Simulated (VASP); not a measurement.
# Rh (Fm-3m) in VASP: relaxation of cell and atoms with PBE+D3(BJ)

Aim: the relaxation of cell and atoms of Rh with PBE+D3(BJ).

Everything below comes from runs of VASP 6.6.1. Logs are shortened: lines on timing, memory, paths and dates and some standing lists are left out, and cuts for length are marked.

## 1. The cell of the first run

Symmetry: Fm-3m, No. 225, cubic system. The conventional cell has a = 3.780 Å, b = 3.780 Å, c = 3.780 Å, α = 90.00°, β = 90.00°, γ = 90.00°. Within 3.5 Å of Rh (site symmetry m-3m) lie 12 Rh at 2.67 Å.

## 2. Relaxation of cell and atoms, PBE+D3(BJ)

INCAR reads:

```
  PREC = Accurate
  ENCUT = 500
  EDIFF = 1E-7
  ISMEAR = 0
  SIGMA = 0.1
  LREAL = False
  LASPH = True
  NELM = 120
  ALGO = Normal
  ISIF = 3
  LWAVE = False
  LCHARG = False
  GGA = PE
  IVDW = 12
  IBRION = 2
  NSW = 100
  EDIFFG = -0.002
  GGA_COMPAT = False
  NELMIN = 4
```

KPOINTS reads:

```
regular mesh
0
Gamma
  18 18 18
```

POSCAR reads:

```
Rh
1.0
    0.0000000000      1.8900000000      1.8900000000
    1.8900000000      0.0000000000      1.8900000000
    1.8900000000      1.8900000000      0.0000000000
Rh
1
Direct
    0.0000000000      0.0000000000      0.0000000000
```

Potentials or basis: VASP PAW PBE potentials, release 64 (Rh_pv).

Launch:

```bash
cat potpaw_PBE.64/Rh_pv/POTCAR > POTCAR
mpirun -np 1 vasp_std > vasp.out
```

OUTCAR:

```text
PREC = Accurate
   ENCUT = 500
   EDIFF = 1E-7
   ISMEAR = 0
   LREAL = False
   LASPH = True
   NELM = 120
   ISIF = 3
   GGA = PE
   IVDW = 12
   IBRION = 2
   NSW = 100
   EDIFFG = -0.002
   NELMIN = 4
 IVDW          = 12

 ion  position               nearest neighbor table
   1  0.000  0.000  0.000-

  LATTYP: Found a face centered cubic cell.
 ALAT       =     3.7800000000

  Lattice vectors:

 A1 = (   0.0000000000,   1.8900000000,   1.8900000000)
 A2 = (   1.8900000000,   0.0000000000,   1.8900000000)
 A3 = (   1.8900000000,   1.8900000000,   0.0000000000)

Analysis of symmetry for initial positions (statically):
=====================================================================
 Subroutine PRICEL returns:
 Original cell was already a primitive cell.

 Routine SETGRP: Setting up the symmetry group for a
 face centered cubic supercell.

 Subroutine GETGRP returns: Found 48 space group operations
 (whereof 48 operations were pure point group operations)
 out of a pool of 48 trial point group operations.

The static configuration has the point symmetry O_h .

Analysis of symmetry for dynamics (positions and initial velocities):
=====================================================================
 Subroutine PRICEL returns:
 Original cell was already a primitive cell.

 Routine SETGRP: Setting up the symmetry group for a
 face centered cubic supercell.

 Subroutine GETGRP returns: Found 48 space group operations
 (whereof 48 operations were pure point group operations)
 out of a pool of 48 trial point group operations.

The dynamic configuration has the point symmetry O_h .

 Subroutine INISYM returns: Found 48 space group operations
 (whereof 48 operations are pure point group operations),
 and found     1 'primitive' translations

----------------------------------------------------------------------------------------

                                     Primitive cell

  volume of cell :      13.5025

  direct lattice vectors                    reciprocal lattice vectors
     0.000000000  1.890000000  1.890000000    -0.264550265  0.264550265  0.264550265
     1.890000000  0.000000000  1.890000000     0.264550265 -0.264550265  0.264550265
     1.890000000  1.890000000  0.000000000     0.264550265  0.264550265 -0.264550265

  length of vectors
     2.672863633  2.672863633  2.672863633     0.458214499  0.458214499  0.458214499

  position of ions in fractional coordinates (direct lattice)
     0.000000000  0.000000000  0.000000000

  ion indices of the primitive-cell ions
   primitive index   ion index
                 1           1

----------------------------------------------------------------------------------------

 KPOINTS: regular mesh

Automatic generation of k-mesh.
 Grid dimensions read from file:
 generate k-points for:   18   18   18

 Generating k-lattice:

  Cartesian coordinates                     Fractional coordinates (reciprocal lattice)
    -0.014697237  0.014697237  0.014697237     0.055555556  0.000000000  0.000000000
     0.014697237 -0.014697237  0.014697237     0.000000000  0.055555556  0.000000000
     0.014697237  0.014697237 -0.014697237     0.000000000  0.000000000  0.055555556

  Length of vectors
     0.025456361  0.025456361  0.025456361

  Shift w.r.t. Gamma in fractional coordinates (k-lattice)
     0.000000000  0.000000000  0.000000000

 Subroutine IBZKPT returns following result:
 ===========================================

 Found    195 irreducible k-points:

 Following reciprocal coordinates:
            Coordinates               Weight
  0.000000  0.000000  0.000000      1.000000
  0.055556  0.000000  0.000000      8.000000
  0.111111  0.000000  0.000000      8.000000
  0.166667  0.000000  0.000000      8.000000
  0.222222  0.000000  0.000000      8.000000
  0.277778  0.000000  0.000000      8.000000
[... 16 lines left out ...]
 -0.277778  0.055556  0.000000     24.000000
 -0.222222  0.055556  0.000000     24.000000
 [... further k-points ...]
   k-points           NKPTS =    195   k-points in BZ     NKDIM =    195   number of bands    NBANDS=     11
   number of dos      NEDOS =    301   number of ions     NIONS =      1
   total plane-waves  NPLWV =   8000
   dimension x,y,z NGX =    20 NGY =   20 NGZ =   20
   dimension x,y,z NGXF=    40 NGYF=   40 NGZF=   40
   ions per type =               1
   NGX,Y,Z   is equivalent  to a cutoff of  12.44, 12.44, 12.44 a.u.
   NGXF,Y,Z  is equivalent  to a cutoff of  24.88, 24.88, 24.88 a.u.
 SYSTEM =  unknown system
   PREC   = accura    normal or accurate (medium, high low for compatibility)
   ISTART =      0    job   : 0-new  1-cont  2-samecut
   ICHARG =      2    charge: 1-file 2-atom 10-const
   ISPIN  =      1    spin polarized calculation?
   LNONCOLLINEAR =      F non collinear calculations
   LSORBIT =      F    spin-orbit coupling
   LASPH  =      T    aspherical Exc in radial PAW
   ENCUT  =  500.0 eV  36.75 Ry    6.06 a.u.   4.87  4.87  4.87*2*pi/ulx,y,z
   NELM   =    120;   NELMIN=  4; NELMDL= -5     # of ELM steps
   EDIFF  = 0.1E-06   stopping-criterion for ELM
   LREAL  =      F    real-space projection
   EDIFFG = -.2E-02   stopping-criterion for IOM
   NSW    =    100    number of steps for IOM
   IBRION =      2    ionic relax: 0-MD 1-quasi-New 2-CG
   NFREE  =      1    steps in history (QN), initial steepest desc. (CG)
   ISIF   =      3    stress and relaxation
   ISYM   =      2    0-nonsym 1-usesym 2-fastsym
   POTIM  = 0.5000    time-step for ionic-motion
   TEBEG  =    0.0;   TEEND  =   0.0 temperature during run
   PSTRESS=    0.0 pullay stress
   NELECT =      15.0000    total number of electrons
   NUPDOWN=      -1.0000    fix difference up-down
   EMIN   =  10.00;   EMAX   =-10.00  energy-range for DOS
   EFERMI =   0.00;   METHOD = LEGACY
   ISMEAR =     0;   SIGMA  =   0.10  broadening in eV -4-tet -1-fermi 0-gaus
   EFERMI_NEDOS =   21; number of points for ismear=-14 and -15
   IALGO  =     38    algorithm
   IMIX   =      4    mixing-type and parameters
     AMIX     =   0.40;   BMIX     =  1.00
     AMIX_MAG =   1.60;   BMIX_MAG =  1.00
  volume/ion in A,a.u.               =      13.50        91.12
  Fermi-wavevector in a.u.,A,eV,Ry     =   1.695509  3.204048 39.113361  2.874751
  Thomas-Fermi vector in A             =   2.776540
   LORBIT       =      0    0 simple, 1 ext, 2 COOP (PROOUT), +10 PAW based schemes
   GGA     = PE    functional components
   LHFCALC =     F    Hartree Fock is set to
   AEXX    =    0.0000 exact exchange contribution
   IVDW    =    12    specifies the selected vdW correction
   LEPSILON=     F    determine dielectric tensor
   LRPA    =     F    only Hartree local field effects (RPA)
 conjugate gradient relaxation of ions
 non-spin polarized calculation
 Gauss-broadening in eV      SIGMA  =   0.10
  energy-cutoff  :      500.00
  volume of cell :       13.50
 maximum number of plane-waves:       351
   NGX =  9   NGY =  9   NGZ =  9

--------------------------------------- Ionic step        1  -------------------------------------------

 number of electron      15.0000006 magnetization

 Free energy of the ion-electron system (eV)
  ---------------------------------------------------
  ext. energy  EPLUGINS =         0.00000000
  ---------------------------------------------------
  free energy    TOTEN  =        -7.24295268 eV

  energy without entropy =       -7.23627522  energy(sigma->0) =       -7.23961395

------------------------ aborting loop because EDIFF is reached ----------------------------------------

 Edisp (eV)   -0.65961

 E8    (eV) :    -0.2961

  FORCE on cell =-STRESS in cart. coord.  units (eV):
  Direction    XX          YY          ZZ          XY          YZ          ZX
  --------------------------------------------------------------------------------------
  -------------------------------------------------------------------------------------
  Total       0.26710     0.26710     0.26710     0.00000    -0.00000     0.00000
  in kB      31.69325    31.69325    31.69325     0.00000    -0.00000     0.00000
  external pressure =       31.69 kB  Pullay stress =        0.00 kB
[... 59 lines left out ...]
  energy  without entropy=       -7.8880608793  energy(sigma->0) =       -7.89163659

--------------------------------------- Ionic step        3  -------------------------------------------

 number of electron      15.0000007 magnetization

 Free energy of the ion-electron system (eV)
  ---------------------------------------------------
  ext. energy  EPLUGINS =         0.00000000
  ---------------------------------------------------
  free energy    TOTEN  =        -7.25193201 eV

  energy without entropy =       -7.24512128  energy(sigma->0) =       -7.24852665

 E-fermi :  12.0371     XC(G=0): -14.0781

 val. band max:       12.0362385180   @ k =   0.5000   0.3889   0.0556
 cond. band min:      12.0449567876   @ k =  -0.4444   0.3333   0.1667
 fundamental gap:      0.0087182695
 Fermi energy:        12.0370690650

 k-point     1 :       0.0000    0.0000    0.0000
  band No.  band energies     occupation
      1     -34.3643      2.00000
      2     -34.3643      2.00000
      3     -34.3643      2.00000
      4       4.0226      2.00000
      5       8.9189      2.00000
      6       8.9189      2.00000
      7       8.9189      2.00000
      8      11.0272      2.00000
      9      11.0272      2.00000
     10      28.0252      0.00000
     11      32.5319      0.00000
[... 309 lines left out ...]
 k-point    24 :      -0.2222    0.0556    0.0000
  band No.  band energies     occupation
      1     -34.7265      2.00000
      2     -34.4381      2.00000
      3     -34.4055      2.00000
      4       5.8590      2.00000
      5       8.5779      2.00000
      6       9.3137      2.00000
      7       9.3663      2.00000
      8      10.8320      2.00000
      9      11.5218      2.00000
     10      27.5513      0.00000
     11      29.7632      0.00000

 [... further k-points ...]

------------------------ aborting loop because EDIFF is reached ----------------------------------------

 Edisp (eV)   -0.65208

 E8    (eV) :    -0.2927

  FORCE on cell =-STRESS in cart. coord.  units (eV):
  Direction    XX          YY          ZZ          XY          YZ          ZX
  --------------------------------------------------------------------------------------
  -------------------------------------------------------------------------------------
  Total      -0.00158    -0.00158    -0.00158     0.00000     0.00000     0.00000
  in kB      -0.18572    -0.18572    -0.18572     0.00000     0.00000     0.00000
  external pressure =       -0.19 kB  Pullay stress =        0.00 kB
[... 16 lines left out ...]
  FREE ENERGIE OF THE ION-ELECTRON SYSTEM (eV)
  ---------------------------------------------------
  free  energy   TOTEN  =        -7.9040111735 eV

  energy  without entropy=       -7.8972004501  energy(sigma->0) =       -7.90060581

 reached required accuracy - stopping structural energy minimisation
```

Wall time 63 s (1 thread of Intel Xeon 8481C, shared host); peak memory 0.16 GiB.

Results:

- Free energy: -7.9040 eV
- Relaxed volume: 13.65 Å³/atom
- Relaxed cell: a = 2.683 Å, b = 2.683 Å, c = 2.683 Å, α = 60.00°, β = 60.00°, γ = 60.00°
- Space group after relaxing (to 0.1 Å): Fm-3m (No. 225)
- Energy gained by relaxing: 1.4 meV/atom
- Ionic steps: 3
- Pressure after relaxing: 0.0 GPa
- Band gap on the k mesh: zero (an odd number of electrons rules out a gap without spin polarisation)
- Dispersion energy per atom: -0.652 eV

The path:
| step | energy change (eV) | largest force (eV/Å) | pressure (GPa) | volume (Å³) |
| --- | --- | --- | --- | --- |
| 1 | 0.0000 | 0.0000 | 3.17 | 13.50 |
| 2 | 0.0074 | 0.0000 | -7.20 | 14.03 |
| 3 | -0.0014 | 0.0000 | -0.02 | 13.65 |

Final structure:
```
CELL_PARAMETERS angstrom
0.00000 1.89696 1.89696
1.89696 0.00000 1.89696
1.89696 1.89696 0.00000
ATOMIC_POSITIONS crystal
Rh 0.00000 0.00000 0.00000
```

Levels at points of the mesh, in eV from the Fermi level:
```csv
k point,band 3,band 4,band 5,band 6,band 7,band 8,band 9,band 10,band 11
"(0.00, 0.00, 0.00)",-46.40,-8.01,-3.12,-3.12,-3.12,-1.01,-1.01,15.99,20.49
"(0.50, 0.00, 0.00)",-46.50,-6.18,-3.20,-3.20,0.57,0.57,0.72,8.71,15.50
"(0.50, 0.50, 0.00)",-46.68,-6.39,-6.02,0.54,0.99,0.99,3.27,12.36,13.36
```
